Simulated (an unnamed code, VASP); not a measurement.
**CoBi: VASP beside the unnamed code**

Contents of INCAR:

```
  PREC = Accurate
  ENCUT = 600
  EDIFF = 1E-6
  ISMEAR = -1
  SIGMA = 0.05
  LREAL = F
  LASPH = T
  NELM = 200
  ALGO = Normal
  ISIF = 2
  LWAVE = F
  LCHARG = F
  ISPIN = 2
  MAGMOM = 2 0
  LORBIT = 11
  LMAXMIX = 4
  GGA = PE
  NBANDS = 23
  GGA_COMPAT = F
```

Contents of KPOINTS:

```
regular mesh
0
Gamma
  13 13 13
```

The input POSCAR:

```
CoBi
1.0
    0.0000000000      2.7003338955      2.7003338955
    2.7003338955      0.0000000000      2.7003338955
    2.7003338955      2.7003338955      0.0000000000
Co Bi
1 1
Direct
    0.0000000000      0.0000000000      0.0000000000
    0.5000000000      0.5000000000      0.5000000000
```

Input for the unnamed code:

```yaml
crystal:
  lattice:
    - [0.0, 2.7003338955, 2.7003338955]
    - [2.7003338955, 0.0, 2.7003338955]
    - [2.7003338955, 2.7003338955, 0.0]
  atoms:
    - { symbol: Co, position: [0.0, 0.0, 0.0], spin: 2.0 }
    - { symbol: Bi, position: [0.5, 0.5, 0.5] }
magnetization:
  spin_polarized: true
kpoints:
  mp_grid: { grid: [13, 13, 13] }
scf:
  occupations: { method: fermi_dirac, width: 0.05 }
hamiltonian:
  xc: pbe
  pseudopotentials: { kind: all_electron, lapw: { basis_error: 0.00025 } }
output:
  forces: true
  stress: true
  eigenvalues: true
basis:
  ecutwfc: 120
```

Alike in both runs: task single point; functional PBE; k mesh 13 × 13 × 13; occupations fermi-dirac, width 0.05 eV; collinear spin.

|  | VASP | unnamed code |
| --- | --- | --- |
| version | VASP 6.6.1 | unnamed code |
| potentials or method | VASP PAW PBE potentials, release 64 (Co, Bi_d), cutoff 600 eV | all-electron LAPW, scalar-relativistic |

VASP gave:

```
pressure (GPa)                                                : -0.1
net moment per atom (μB)                                      : 0.27
size of the moment on the site where the two differ most (μB) : 0.59
```

Question: Estimate the unnamed code's values.

Answer: Pressure (GPa): 1.4; net moment per atom (μB): 0.28; size of the moment on the site where the two differ most (μB): 0.62.

Site moments also hang on the region over which each program counts them. The unnamed code ran all-electron here, and VASP with PAW potentials.

Neither program's run includes spin-orbit coupling.
